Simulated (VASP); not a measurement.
# Co3Si2 (P-3m1) in VASP: notebook

The runs below take Co3Si2 through single point, relaxation of cell and atoms, with PBE.

Everything below comes from runs of VASP 6.6.1. Logs are shortened: lines on timing, memory, paths and dates and some standing lists are left out, and cuts for length are marked.

## (1) The cell of the first run

Symmetry: P-3m1, No. 164, trigonal system. The conventional cell has a = 3.767 Å, b = 3.767 Å, c = 4.721 Å, α = 90.00°, β = 90.00°, γ = 120.00°. Co (site symmetry -3m) has 6 Si at 2.35 Å and 6 Co at 2.67 Å within 3.1 Å. Co (site symmetry 3m) has 5 Si at 2.28 to 2.44 Å and 6 Co at 2.67 to 2.70 Å within 3.0 Å. Si (site symmetry 3m) has 8 Co at 2.28 to 2.44 Å and 3 Si at 2.81 Å within 3.0 Å.

## (2) Single point, PBE

Contents of INCAR:

```
ALGO = Normal ; EDIFF = 1E-6
ENCUT = 520 ; GGA = PE
ISIF = 2 ; ISMEAR = 0
LASPH = True ; LCHARG = True
LELF = True ; LREAL = False
LVHAR = True ; LWAVE = False
NBANDS = 26 ; NELM = 60
PREC = Accurate ; SIGMA = 0.1
```

Contents of KPOINTS:

```
k-points
0
Gamma
  6 6 4
```

Contents of POSCAR:

```
Co3Si2
1.0
    3.7666838455      0.0000000000      0.0000000000
   -1.8833419228      3.2620438983      0.0000000000
    0.0000000000      0.0000000000      4.7206751093
Co Si
3 2
Direct
    0.0000000000      0.0000000000      0.0000000000
    0.3333333333      0.6666666667      0.6702913388
    0.6666666667      0.3333333333      0.3297086612
    0.3333333333      0.6666666667      0.1878224798
    0.6666666667      0.3333333333      0.8121775202
```

Potentials or basis: VASP PAW PBE potentials, release 64 (Co, Si).

Launch:

```console
cat potpaw_PBE.64/Co/POTCAR potpaw_PBE.64/Si/POTCAR > POTCAR
mpirun -np 1 vasp_std > vasp.out
```

OUTCAR:

```text
EDIFF = 1E-6
   ENCUT = 520
   GGA = PE
   ISIF = 2
   ISMEAR = 0
   LASPH = True
   LREAL = False
   NELM = 60
   PREC = Accurate

 ion  position               nearest neighbor table
   1  0.000  0.000  0.000-   4 2.35   5 2.35   5 2.35   4 2.35   5 2.35   4 2.35   2 2.67   3 2.67
                             2 2.67   3 2.67   3 2.67   2 2.67
   2  0.333  0.667  0.670-   5 2.28   5 2.28   5 2.28   4 2.28   4 2.44   1 2.67   1 2.67   1 2.67
                             3 2.70   3 2.70   3 2.70
   3  0.667  0.333  0.330-   4 2.28   4 2.28   4 2.28   5 2.28   5 2.44   1 2.67   1 2.67   1 2.67
                             2 2.70   2 2.70   2 2.70
   4  0.333  0.667  0.188-   3 2.28   3 2.28   3 2.28   2 2.28   1 2.35   1 2.35   1 2.35   2 2.44
                             5 2.81   5 2.81   5 2.81
   5  0.667  0.333  0.812-   2 2.28   2 2.28   2 2.28   3 2.28   1 2.35   1 2.35   1 2.35   3 2.44
                             4 2.81   4 2.81   4 2.81

  LATTYP: Found a hexagonal cell.
 ALAT       =     3.7666838455
 C/A-ratio  =     1.2532708618

  Lattice vectors:

 A1 = (   3.7666838455,   0.0000000000,   0.0000000000)
 A2 = (  -1.8833419228,   3.2620438983,   0.0000000000)
 A3 = (   0.0000000000,   0.0000000000,   4.7206751093)

Analysis of symmetry for initial positions (statically):
=====================================================================
 Subroutine PRICEL returns:
 Original cell was already a primitive cell.

 Routine SETGRP: Setting up the symmetry group for a
 hexagonal supercell.

 Subroutine GETGRP returns: Found 12 space group operations
 (whereof 12 operations were pure point group operations)
 out of a pool of 24 trial point group operations.

The static configuration has the point symmetry D_3d.

Analysis of symmetry for dynamics (positions and initial velocities):
=====================================================================
 Subroutine PRICEL returns:
 Original cell was already a primitive cell.

 Routine SETGRP: Setting up the symmetry group for a
 hexagonal supercell.

 Subroutine GETGRP returns: Found 12 space group operations
 (whereof 12 operations were pure point group operations)
 out of a pool of 24 trial point group operations.

The dynamic configuration has the point symmetry D_3d.

 Subroutine INISYM returns: Found 12 space group operations
 (whereof 12 operations are pure point group operations),
 and found     1 'primitive' translations

----------------------------------------------------------------------------------------

                                     Primitive cell

  volume of cell :      58.0034

  direct lattice vectors                    reciprocal lattice vectors
     3.766683845  0.000000000  0.000000000     0.265485515  0.153278133  0.000000000
    -1.883341923  3.262043898  0.000000000     0.000000000  0.306556267  0.000000000
     0.000000000  0.000000000  4.720675109     0.000000000  0.000000000  0.211834108

  length of vectors
     3.766683845  3.766683846  4.720675109     0.306556267  0.306556267  0.211834108

  position of ions in fractional coordinates (direct lattice)
     0.000000000  0.000000000  0.000000000
     0.333333333  0.666666667  0.670291339
     0.666666667  0.333333333  0.329708661
     0.333333333  0.666666667  0.187822480
     0.666666667  0.333333333  0.812177520

  ion indices of the primitive-cell ions
   primitive index   ion index
                 1           1
                 2           2
                 3           3
                 4           4
                 5           5

----------------------------------------------------------------------------------------

 KPOINTS: k-points

Automatic generation of k-mesh.
 Grid dimensions read from file:
 generate k-points for:    6    6    4

 Generating k-lattice:

  Cartesian coordinates                     Fractional coordinates (reciprocal lattice)
     0.044247586  0.025546356  0.000000000     0.166666667  0.000000000  0.000000000
     0.000000000  0.051092711  0.000000000     0.000000000  0.166666667  0.000000000
     0.000000000  0.000000000  0.052958527     0.000000000  0.000000000  0.250000000

  Length of vectors
     0.051092711  0.051092711  0.052958527

  Shift w.r.t. Gamma in fractional coordinates (k-lattice)
     0.000000000  0.000000000  0.000000000

 Subroutine IBZKPT returns following result:
 ===========================================

 Found     24 irreducible k-points:

 Following reciprocal coordinates:
            Coordinates               Weight
  0.000000  0.000000  0.000000      1.000000
  0.166667  0.000000  0.000000      6.000000
  0.333333  0.000000  0.000000      6.000000
  0.500000  0.000000  0.000000      3.000000
  0.166667  0.166667  0.000000      6.000000
  0.333333  0.166667  0.000000     12.000000
[... 16 lines left out ...]
  0.333333  0.166667  0.500000     12.000000
  0.333333  0.333333  0.500000      2.000000
   k-points           NKPTS =     24   k-points in BZ     NKDIM =     24   number of bands    NBANDS=     26
   number of dos      NEDOS =    301   number of ions     NIONS =      5
   total plane-waves  NPLWV =  28224
   dimension x,y,z NGX =    28 NGY =   28 NGZ =   36
   dimension x,y,z NGXF=    56 NGYF=   56 NGZF=   72
   ions per type =               3   2
   NGX,Y,Z   is equivalent  to a cutoff of  12.36, 12.36, 12.68 a.u.
   NGXF,Y,Z  is equivalent  to a cutoff of  24.72, 24.72, 25.36 a.u.
 SYSTEM =  unknown system
   PREC   = accura    normal or accurate (medium, high low for compatibility)
   ISTART =      0    job   : 0-new  1-cont  2-samecut
   ICHARG =      2    charge: 1-file 2-atom 10-const
   ISPIN  =      1    spin polarized calculation?
   LNONCOLLINEAR =      F non collinear calculations
   LSORBIT =      F    spin-orbit coupling
   LASPH  =      T    aspherical Exc in radial PAW
   ENCUT  =  520.0 eV  38.22 Ry    6.18 a.u.   7.00  7.00  8.78*2*pi/ulx,y,z
   NELM   =     60;   NELMIN=  2; NELMDL= -5     # of ELM steps
   EDIFF  = 0.1E-05   stopping-criterion for ELM
   LREAL  =      F    real-space projection
   EDIFFG = 0.1E-04   stopping-criterion for IOM
   NSW    =      0    number of steps for IOM
   IBRION =     -1    ionic relax: 0-MD 1-quasi-New 2-CG
   NFREE  =      0    steps in history (QN), initial steepest desc. (CG)
   ISIF   =      2    stress and relaxation
   ISYM   =      2    0-nonsym 1-usesym 2-fastsym
   POTIM  = 0.5000    time-step for ionic-motion
   TEBEG  =    0.0;   TEEND  =   0.0 temperature during run
   PSTRESS=    0.0 pullay stress
   NELECT =      35.0000    total number of electrons
   NUPDOWN=      -1.0000    fix difference up-down
   EMIN   =  10.00;   EMAX   =-10.00  energy-range for DOS
   EFERMI =   0.00;   METHOD = LEGACY
   ISMEAR =     0;   SIGMA  =   0.10  broadening in eV -4-tet -1-fermi 0-gaus
   EFERMI_NEDOS =   21; number of points for ismear=-14 and -15
   IALGO  =     38    algorithm
   IMIX   =      4    mixing-type and parameters
     AMIX     =   0.40;   BMIX     =  1.00
     AMIX_MAG =   1.60;   BMIX_MAG =  1.00
  volume/ion in A,a.u.               =      11.60        78.29
  Fermi-wavevector in a.u.,A,eV,Ry     =   1.383396  2.614239 26.038615  1.913784
  Thomas-Fermi vector in A             =   2.507998
   LORBIT       =      0    0 simple, 1 ext, 2 COOP (PROOUT), +10 PAW based schemes
   GGA     = PE    functional components
   LHFCALC =     F    Hartree Fock is set to
   AEXX    =    0.0000 exact exchange contribution
   IVDW    =     0    specifies the selected vdW correction
   LEPSILON=     F    determine dielectric tensor
   LRPA    =     F    only Hartree local field effects (RPA)
 non-spin polarized calculation
 Gauss-broadening in eV      SIGMA  =   0.10
  energy-cutoff  :      520.00
  volume of cell :       58.00
 maximum number of plane-waves:      1584
   NGX = 13   NGY = 13   NGZ = 17

 number of electron      35.0000000 magnetization

 Free energy of the ion-electron system (eV)
  ---------------------------------------------------
  ext. energy  EPLUGINS =         0.00000000
  ---------------------------------------------------
  free energy    TOTEN  =       -34.06875280 eV

  energy without entropy =      -34.06117306  energy(sigma->0) =      -34.06496293

 E-fermi :  10.2832     XC(G=0): -12.4875

 val. band max:       10.1860684053   @ k =   0.0000   0.0000   0.0000
 cond. band min:      10.2869757849   @ k =   0.1667   0.0000   0.0000
 fundamental gap:      0.1009073796
 Fermi energy:        10.2831936784

 k-point     1 :       0.0000    0.0000    0.0000
  band No.  band energies     occupation
      1      -2.1206      2.00000
      2       3.3651      2.00000
      3       4.9378      2.00000
      4       5.9385      2.00000
      5       5.9385      2.00000
      6       7.3030      2.00000
[... 18 lines left out ...]
     25      17.4428      0.00000
     26      17.4428      0.00000

 k-point     2 :       0.1667    0.0000    0.0000
  band No.  band energies     occupation
      1      -1.7536      2.00000
      2       3.2718      2.00000
      3       5.2336      2.00000
      4       5.7420      2.00000
      5       6.0943      2.00000
      6       7.0514      2.00000
[... 18 lines left out ...]
     25      17.4107      0.00000
     26      17.6865      0.00000

 k-point     3 :       0.3333    0.0000    0.0000
  band No.  band energies     occupation
      1      -0.7153      2.00000
      2       2.5665      2.00000
      3       5.2448      2.00000
      4       6.0494      2.00000
      5       6.5006      2.00000
      6       6.7983      2.00000
[... 572 lines left out ...]
 k-point    23 :       0.3333    0.1667    0.5000
  band No.  band energies     occupation
      1       0.8604      2.00000
      2       2.1840      2.00000
      3       3.8463      2.00000
      4       5.1232      2.00000
      5       5.6202      2.00000
      6       7.1822      2.00000
[... 18 lines left out ...]
     25      18.7691      0.00000
     26      18.9967      0.00000

 k-point    24 :       0.3333    0.3333    0.5000
  band No.  band energies     occupation
      1       1.8105      2.00000
      2       1.8105      2.00000
      3       4.3950      2.00000
      4       4.6422      2.00000
      5       4.6422      2.00000
      6       7.3103      2.00000
[... 18 lines left out ...]
     25      19.3722      0.00000
     26      19.3729      0.00000

------------------------ aborting loop because EDIFF is reached ----------------------------------------

  FORCE on cell =-STRESS in cart. coord.  units (eV):
  Direction    XX          YY          ZZ          XY          YZ          ZX
  --------------------------------------------------------------------------------------
  -------------------------------------------------------------------------------------
  Total        0.0487795      0.0487795     -0.0234807     -0.0000000      0.0000000     -0.0000000
  in kB        1.3473952      1.3473952     -0.6485884     -0.0000000      0.0000000     -0.0000000
  external PRESSURE =       0.6820673 kB  Pullay stress =       0.0000000 kB

 VOLUME and BASIS-vectors are now :
 -----------------------------------------------------------------------------
  energy-cutoff  :      520.00
  volume of cell :       58.00
      direct lattice vectors                 reciprocal lattice vectors
     3.766683845  0.000000000  0.000000000     0.265485515  0.153278133  0.000000000
    -1.883341923  3.262043898  0.000000000     0.000000000  0.306556267  0.000000000
     0.000000000  0.000000000  4.720675109     0.000000000  0.000000000  0.211834108

 POSITION                                       TOTAL-FORCE (eV/Angst)
 -----------------------------------------------------------------------------------
      0.00000      0.00000      0.00000        -0.000000      0.000000      0.000000
     -0.00000      2.17470      3.16423        -0.000000      0.000000     -0.002543
      1.88334      1.08735      1.55645         0.000000     -0.000000      0.002543
     -0.00000      2.17470      0.88665        -0.000000      0.000000     -0.002471
      1.88334      1.08735      3.83403         0.000000     -0.000000      0.002471
 -----------------------------------------------------------------------------------
    total drift:                               -0.000000      0.000000      0.000000

  FREE ENERGIE OF THE ION-ELECTRON SYSTEM (eV)
  ---------------------------------------------------
  free  energy   TOTEN  =       -34.0687527966 eV

  energy  without entropy=      -34.0611730609  energy(sigma->0) =      -34.06496293
```

Wall time 57 s (1 thread of Intel Xeon 8259CL, shared host); peak memory 0.18 GiB.

What came out:

| Item | Value |
| --- | --- |
| Free energy | -34.0688 eV |
| Pressure | 0.1 GPa |
| Band gap on the k mesh | zero (an odd number of electrons rules out a gap without spin polarisation) |

Forces on the atoms (eV/Å):
```
Co   0.000  0.000  0.000
Co   0.000  0.000 -0.003
Co   0.000  0.000  0.003
Si   0.000  0.000 -0.002
Si   0.000  0.000  0.002
```

Levels at points of the mesh, in eV from the Fermi level:
| k point | band 16 | band 17 | band 18 | band 19 | band 20 | band 21 |
| --- | --- | --- | --- | --- | --- | --- |
| (0.00, 0.00, 0.00) | -0.51 | -0.51 | -0.10 | 3.24 | 3.58 | 3.58 |
| (0.50, 0.00, 0.00) | -0.73 | -0.69 | -0.57 | 0.21 | 1.65 | 1.99 |
| (0.00, 0.00, 0.50) | 0.25 | 0.25 | 2.69 | 3.54 | 3.66 | 3.66 |
| (0.50, 0.00, 0.50) | -0.90 | -0.86 | -0.35 | 0.80 | 1.53 | 2.83 |

Caveat: the run has no spin polarisation. Spin polarisation is off, so any magnetic state and its effect on volume and gap are missing.

## (3) Relaxation of cell and atoms, PBE

This run uses another cell than the first one, of 11.71 Å³/atom.

Contents of INCAR:

```
PREC     = Accurate       # precision mode
ENCUT    = 600            # plane-wave cutoff, eV
EDIFF    = 1E-7           # SCF threshold, eV
ISMEAR   = 0              # smearing method
SIGMA    = 0.1            # smearing width, eV
LREAL    = F              # projectors in reciprocal space
LASPH    = T              # aspherical terms in the spheres
NELM     = 80             # most SCF steps
ALGO     = Normal         # electronic algorithm
ISIF     = 3              # what is computed and relaxed
LWAVE    = F              # write WAVECAR
LCHARG   = F              # write CHGCAR
GGA      = PE             # functional
IBRION   = 2              # ionic algorithm
NSW      = 90             # ionic steps
EDIFFG   = -0.04          # ionic threshold
```

Contents of KPOINTS:

```
Automatic mesh
0
Gamma
  6 6 4
```

Contents of POSCAR:

```
Co3Si2
1.0
    3.5155466854      0.0000000000      0.0000000000
   -1.7577733427      3.0445527377      0.0000000000
    0.0000000000      0.0000000000      5.4696195892
Co Si
3 2
Direct
    0.0000000000      0.0000000000      0.0000000000
    0.3333333333      0.6666666667      0.6450000000
    0.6666666667      0.3333333333      0.3550000000
    0.3333333333      0.6666666667      0.2450000000
    0.6666666667      0.3333333333      0.7550000000
```

Potentials or basis: VASP PAW PBE potentials, release 64 (Co, Si).

Launch:

```console
cat potpaw_PBE.64/Co/POTCAR potpaw_PBE.64/Si/POTCAR > POTCAR
mpirun -np 1 vasp_std > vasp.out
```

Wall time 9.4 min (1 thread of Intel Xeon 8259CL, shared host); peak memory 0.21 GiB.

The run converged. Its results:

```yaml
Free_energy: -34.0679 eV
Relaxed_volume: 11.60 Å³/atom
Relaxed_cell: a = 3.767 Å, b = 3.767 Å, c = 4.720 Å, α = 90.00°, β = 90.00°, γ = 120.00°
Space_group_after_relaxing_to_0.1_Å: P-3m1 (No. 164)
Energy_gained_by_relaxing: 274.0 meV/atom
Ionic_steps: 12
Pressure_after_relaxing: 0.1 GPa
Largest_force_after_relaxing: 0.018 eV/Å
Band_gap_on_the_k_mesh: zero (an odd number of electrons rules out a gap without spin polarisation)
```

Forces on the atoms (eV/Å):
```
Co   0.000  0.000  0.000
Co   0.000  0.000 -0.018
Co   0.000  0.000  0.018
Si   0.000  0.000 -0.010
Si   0.000  0.000  0.010
```

Stress tensor (GPa, compression positive):
```
 0.14  0.00  0.00
 0.00  0.14  0.00
 0.00  0.00 -0.01
```

Step by step:
```tsv
step	energy change (eV)	largest force (eV/Å)	pressure (GPa)	volume (Å³)
1	0.0000	2.3655	12.61	58.54
2	-0.4010	0.4676	-15.06	66.62
3	-0.4816	0.8911	-8.40	64.00
4	-0.9622	0.7359	-5.36	61.15
5	-1.3254	0.2557	7.01	56.19
6	-1.3354	0.4798	3.32	57.24
7	-1.3397	0.4028	4.74	56.81
8	-1.3193	0.4669	-2.68	58.91
9	-1.3666	0.0625	1.15	57.71
10	-1.3689	0.0543	-0.70	58.23
11	-1.3696	0.0475	-0.10	58.06
12	-1.3698	0.0184	0.09	58.00
```

Final structure:
```
Co Si
1.0
     3.76684    0.00000    0.00000
    -1.88342    3.26218    0.00000
     0.00000    0.00000    4.72016
Co Si
3 2
Direct
  0.00000 0.00000 0.00000
  0.33333 0.66667 0.67058
  0.66667 0.33333 0.32942
  0.33333 0.66667 0.18807
  0.66667 0.33333 0.81193
```

Levels at points of the mesh, in eV from the Fermi level:
```tsv
k point	band 16	band 17	band 18	band 19	band 20	band 21
(0.00, 0.00, 0.00)	-0.51	-0.51	-0.10	3.25	3.58	3.58
(0.50, 0.00, 0.00)	-0.73	-0.69	-0.57	0.21	1.66	1.99
(0.00, 0.00, 0.50)	0.25	0.25	2.69	3.55	3.67	3.67
(0.50, 0.00, 0.50)	-0.90	-0.86	-0.35	0.80	1.53	2.83
```

Caveat: the run has no spin polarisation.

## (4) Single point, PBE

Contents of INCAR:

```
PREC = Accurate
ENCUT = 520
EDIFF = 1E-6
ISMEAR = 0
SIGMA = 0.1
LREAL = False
LASPH = True
NELM = 60
ALGO = Fast
ISIF = 2
LWAVE = False
LCHARG = False
GGA = PE
NBANDS = 26
```

Contents of KPOINTS:

```
Automatic mesh
0
Gamma
  12 12 8
```

Contents of POSCAR:

```
Co3Si2
1.0
    3.7703030495      0.0000000000      0.0000000000
   -1.8851515248      3.2651782208      0.0000000000
    0.0000000000      0.0000000000      4.7136740962
Co Si
3 2
Direct
    0.0000000000      0.0000000000      0.0000000000
    0.3333333333      0.6666666667      0.6708290180
    0.6666666667      0.3333333333      0.3291709820
    0.3333333333      0.6666666667      0.1881310414
    0.6666666667      0.3333333333      0.8118689586
```

Launch:

```console
cat potpaw_PBE.64/Co/POTCAR potpaw_PBE.64/Si/POTCAR > POTCAR
mpirun -np 1 vasp_std > vasp.out
```

Run time: 4.7 min. Hardware: 1 thread of Intel Xeon 8259CL, shared host; peak memory 0.29 GiB.

The run converged. Its results:

```yaml
Free_energy: -34.0686 eV
Pressure: 0.0 GPa
Largest_force: 0.005 eV/Å
Band_gap_on_the_k_mesh: zero (an odd number of electrons rules out a gap without spin polarisation)
```

Forces in eV/Å, atoms in the order of the input:
```
Co   0.000  0.000  0.000
Co   0.000  0.000 -0.005
Co   0.000  0.000  0.005
Si   0.000  0.000 -0.002
Si   0.000  0.000  0.002
```

Stress tensor (GPa, compression positive):
```
 0.01  0.00  0.00
 0.00  0.01  0.00
 0.00  0.00 -0.10
```

Levels at points of the mesh, in eV from the Fermi level:
```tsv
k point	band 15	band 16	band 17	band 18	band 19	band 20	band 21	band 22
(0.00, 0.00, 0.00)	-0.81	-0.50	-0.50	-0.10	3.23	3.57	3.57	3.66
(0.50, 0.00, 0.00)	-1.18	-0.73	-0.68	-0.57	0.21	1.65	1.99	3.62
(0.00, 0.00, 0.50)	-0.64	0.25	0.25	2.68	3.57	3.66	3.66	4.37
(0.50, 0.00, 0.50)	-1.16	-0.89	-0.86	-0.35	0.80	1.53	2.82	3.71
```

Caveat: the run has no spin polarisation. Spin polarisation is off, so any magnetic state and its effect on volume and gap are missing.

## (5) The runs side by side

```csv
task,cell,k mesh,cutoff (eV),gap on the mesh (eV),pressure (GPa),largest force (eV/Å)
single point,"a = 3.767, b = 3.767, c = 4.721 Å, angles 90.0, 90.0, 120.0°, 5 atoms, atomic positions A",6 × 6 × 4,520,none,0.1,-
relaxation of cell and atoms,"relaxed from a = 3.516, b = 3.516, c = 5.470 Å, angles 90.0, 90.0, 120.0°, 5 atoms, atomic positions B",6 × 6 × 4,600,none,0.1,0.02
single point,"a = 3.770, b = 3.770, c = 4.714 Å, angles 90.0, 90.0, 120.0°, 5 atoms, atomic positions A",12 × 12 × 8,520,none,0.0,0.01
```

Alike in all rows: level PBE; potentials or basis VASP PAW PBE potentials, release 64 (Co, Si); no spin polarisation; smearing gaussian 0.1 eV.

Caveats: the run has no spin polarisation.

Absolute energies hang on the potentials; compare differences alone.
